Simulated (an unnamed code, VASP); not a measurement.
**One calculation of ZrN, two programs**

Contents of INCAR:

```
SYSTEM = ZrN
PREC = Accurate ; ENCUT = 600
EDIFF = 1E-7 ; ISMEAR = 0
SIGMA = 0.1 ; LREAL = .FALSE.
LASPH = .TRUE. ; NELM = 120
ALGO = Normal ; ISIF = 3
LWAVE = .FALSE. ; LCHARG = .FALSE.
GGA = PE ; IVDW = 12
IBRION = 2 ; NSW = 70
EDIFFG = -0.02 ; GGA_COMPAT = .FALSE.
NELMIN = 4
```

File KPOINTS:

```
Automatic mesh
0
G
  20 20 20
  0 0 0
```

File POSCAR:

```
ZrN
1.0
    0.0000000000      2.2942660000      2.2942660000
    2.2942660000      0.0000000000      2.2942660000
    2.2942660000      2.2942660000      0.0000000000
Zr N
1 1
Direct
    0.5000000000      0.5000000000      0.5000000000
    0.0000000000      0.0000000000      0.0000000000
```

Input for the unnamed code:

```yaml
crystal:
  lattice:
    - [0.0, 2.294266, 2.294266]
    - [2.294266, 0.0, 2.294266]
    - [2.294266, 2.294266, 0.0]
  atoms:
    - { symbol: Zr, position: [0.5, 0.5, 0.5] }
    - { symbol: "N", position: [0.0, 0.0, 0.0] }
basis:
  ecutwfc: 420
kpoints:
  mp_grid: { grid: [20, 20, 20] }
hamiltonian:
  xc: pbe
  dispersion: d3bj
scf:
  occupations: { method: gaussian, width: 0.1 }
output:
  forces: true
  stress: true
  eigenvalues: true
relax:
  adjacent_minimum: "off"
  f_tol: 0.02
  max_steps: 50
  cell: { stress_tol: 0.1 }
```

Alike in both runs: task relaxation of cell and atoms; functional PBE; dispersion D3(BJ); k mesh 20 × 20 × 20; occupations gaussian, width 0.1 eV; no spin polarisation.

|  | VASP | unnamed code |
| --- | --- | --- |
| version | VASP 6.6.1 | unnamed code |
| potentials or method | VASP PAW PBE potentials, release 64 (Zr_sv, N) | scalar-relativistic, plane waves, PAW |
| plane-wave cutoff (eV) | 600 | 420 |
| valence electrons in the cell | 17 | 17 |

|  | VASP | unnamed code | unnamed code less VASP |
| --- | --- | --- | --- |
| gap on the k mesh at the Fermi level, each at its own relaxed structure (eV) | none | none | - |
| relaxed volume (Å³/atom) | 11.85 | 11.85 | -0.006 |
| relaxed length of the cell vector where the two differ most in proportion (Å) | 3.224 | 3.224 | -0.0006 |

A gap of «none» marks a metal or a gap that the smearing closes.

Time and hardware:

|  | unnamed code | VASP |
| --- | --- | --- |
| wall time | 27 s | not given |
| run on | 1 thread | 1 core |
| processor | Arm Neoverse V1 | Intel Xeon Platinum 8488C (Sapphire Rapids) |
| launch command | `dft run input.yaml --threads 1 --pin off --max-ram 2560MiB --backend cpu --events-out ev --progress --plain --runs-dir out` | `mpirun -np 1 vasp_std > vasp.out` |

Each run was timed once on a shared host, so it is rough. The unnamed code's time covers its whole relaxation, of 5 steps. The unnamed code was a development build. These times show the scale of the cost.
